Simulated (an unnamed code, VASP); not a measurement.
## AlGa3N4: VASP beside the unnamed code

```
Al Ga N
1.0
     4.46534    0.00000    0.00000
     0.00000    4.46534    0.00000
     0.00000    0.00000    4.46534
Al Ga N
1 3 4
Direct
  0.00000 0.00000 0.00000
  0.50990 0.49010 0.00000
  0.50990 0.99010 0.50000
  0.00990 0.49010 0.50000
  0.75535 0.75535 0.24465
  0.75535 0.24465 0.75535
  0.24465 0.75535 0.75535
  0.24465 0.24465 0.24465
```

Change from the starting cell: all Ga atoms moved +0.062 Å, as atom 2 along Cartesian [1 -1 0].

Alike in both runs: task single point; functional r2SCAN; k mesh 6 × 6 × 6; occupations gaussian, width 0.05 eV; no spin polarisation.

|  | VASP | unnamed code |
| --- | --- | --- |
| version | VASP 6.6.1 | unnamed code |
| potentials or method | VASP PAW PBE potentials, release 64 (Al, Ga_d, N) | scalar-relativistic, plane waves, PAW |
| plane-wave cutoff (eV) | 520 | 500 |
| valence electrons in the cell | 62 | 62 |

|  | VASP | unnamed code | unnamed code less VASP |
| --- | --- | --- | --- |
| gap on the k mesh at the Fermi level (eV) | 2.70 | 2.70 | -0.002 |
| least direct gap on the mesh (eV) | 2.70 | 2.70 | -0.002 |
| pressure (GPa) | 1.1 | 0.3 | -0.74 |
| traceless stress, the component that is largest in VASP (GPa) | -2.17 | -2.07 | +0.105 |
| rms of the force components (eV/Å) | 0.441 | 0.433 | -0.0082 |

VASP's potentials were made for PBE, not for r2SCAN. Atom by atom the forces differ by 0.034 eV/Å (rms over components). With one functional, cell and mesh, what is left measures potentials, basis and numerics.

How long it took:

- unnamed code: 24 s of wall time on 2 threads of an Arm Neoverse V2, started by `dft run input.yaml --threads 2 --pin off --max-ram 5120MiB --backend cpu --events-out ev --progress --plain --runs-dir out`.

Each run was timed once on a host shared with other jobs, which can slow it. A run may also have computed things that aren't shown. The unnamed code was a development build. These times show the scale of the cost.
